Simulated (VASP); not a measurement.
Te: relaxation of cell and atoms with LDA

Crystal: Te.

```
CELL_PARAMETERS angstrom
-1.93544 1.93544 1.93544
1.93544 -1.93544 1.93544
1.93544 1.93544 -1.93544
ATOMIC_POSITIONS crystal
Te 0.00000 0.00000 0.00000
```

This isn't the form of Te at room conditions, which is trigonal, of chains.

```json
{
  "Program": "VASP 6.6.1",
  "Task": "relaxation of cell and atoms",
  "Functional": "LDA",
  "Potentials or basis": "VASP PAW LDA potentials, release 64 (Te)",
  "Cutoff": "600 eV",
  "k mesh": "15 × 15 × 15",
  "Occupations": "fermi-dirac, width 0.1 eV",
  "Spin": "no spin polarisation",
  "Dipole correction": "no",
  "Further INCAR settings": "ALGO = Normal; EDIFF = 1e-06; IBRION = 2; EDIFFG = -0.005; NSW = 60; ISIF = 3"
}
```

```json
{"Relaxed volume": "26.69 Å³/atom", "Relaxed cell": "a = 3.261 Å, b = 3.261 Å, c = 3.261 Å, α = 109.47°, β = 109.47°, γ = 109.47°", "Space group after relaxing (to 0.1 Å)": "Im-3m (No. 229)", "Energy gained by relaxing": "35.8 meV/atom", "Ionic steps": "3", "Pressure after relaxing": "0.0 GPa", "Band gap on the k mesh": "zero (bands 3 and 4 overlap by 6.40 eV)"}
```

The path:
```tsv
step	energy change (eV)	largest force (eV/Å)	pressure (GPa)	volume (Å³)
1	0.0000	0.0000	-4.59	29.00
2	-0.0266	0.0000	2.93	25.65
3	-0.0358	0.0000	-0.01	26.69
```

Final structure:
```
CELL_PARAMETERS angstrom
-1.88270 1.88270 1.88270
1.88270 -1.88270 1.88270
1.88270 1.88270 -1.88270
ATOMIC_POSITIONS crystal
Te 0.00000 0.00000 0.00000
```

Levels at points of the mesh, in eV from the Fermi level:
```tsv
k point	band 1	band 2	band 3	band 4	band 5	band 6	band 7
(0.00, 0.00, 0.00)	-14.43	3.26	3.26	3.26	9.94	9.94	10.55
```

Wall time 100 s on 1 thread of AMD EPYC 7R43 64-Core Processor (Zen 3), on a shared host, peak memory 0.14 GiB.

Caveat: spin-orbit coupling is left out, which moves the levels of the heavy elements.
